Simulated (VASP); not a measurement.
Wanted: the native input for a VASP 6.6.1 run.

```yaml
Task: single point
Functional: PBEsol
Potentials_or_basis: VASP PAW PBE potentials, release 64 (Mo_sv, S)
Cutoff: 500 eV
k_mesh: 8 × 8 × 8
Occupations: gaussian, width 0.01 eV
Spin: no spin polarisation
Dipole_correction: no
Further_INCAR_settings: ALGO = Normal; EDIFF = 1e-06; NBANDS = 20
```

The structure of MoS2 lies in POSCAR:

```
MoS2
1.0
    1.5800000000      0.9122134253      6.1500000000
   -1.5800000000      0.9122134253      6.1500000000
    0.0000000000     -1.8244268506      6.1500000000
Mo S
1 2
Direct
    0.0000000000      0.0000000000      0.0000000000
    0.2500000000      0.2500000000      0.2500000000
    0.4170000000      0.4170000000      0.4170000000
```

The input as run:

INCAR

```
SYSTEM = MoS2
PREC = Accurate ; ENCUT = 500
EDIFF = 1E-6 ; ISMEAR = 0
SIGMA = 0.01 ; LREAL = .FALSE.
LASPH = .TRUE. ; NELM = 120
ALGO = Normal ; ISIF = 2
LWAVE = .FALSE. ; LCHARG = .FALSE.
GGA = PS ; NBANDS = 20
GGA_COMPAT = .FALSE.
```

KPOINTS

```
regular mesh
0
G
  8 8 8
  0 0 0
```

Potentials or basis: VASP PAW PBE potentials, release 64 (Mo_sv, S).

The run is started by

```bash
$ cat potpaw_PBE.64/Mo_sv/POTCAR potpaw_PBE.64/S/POTCAR > POTCAR
$ mpirun -np 1 vasp_std > vasp.out
```

It gave:

- Pressure: 0.3 GPa
- Largest force: 0.261 eV/Å
- Band gap on the k mesh: 1.00 eV (least direct gap 2.03 eV)

Caveat: the PAW data sets were made with another functional, which shifts forces and pressure a little.

Run time: 2.7 min on 1 thread of Intel(R) Xeon(R) Processor (Emerald Rapids) (shared host), peak memory 0.33 GiB.
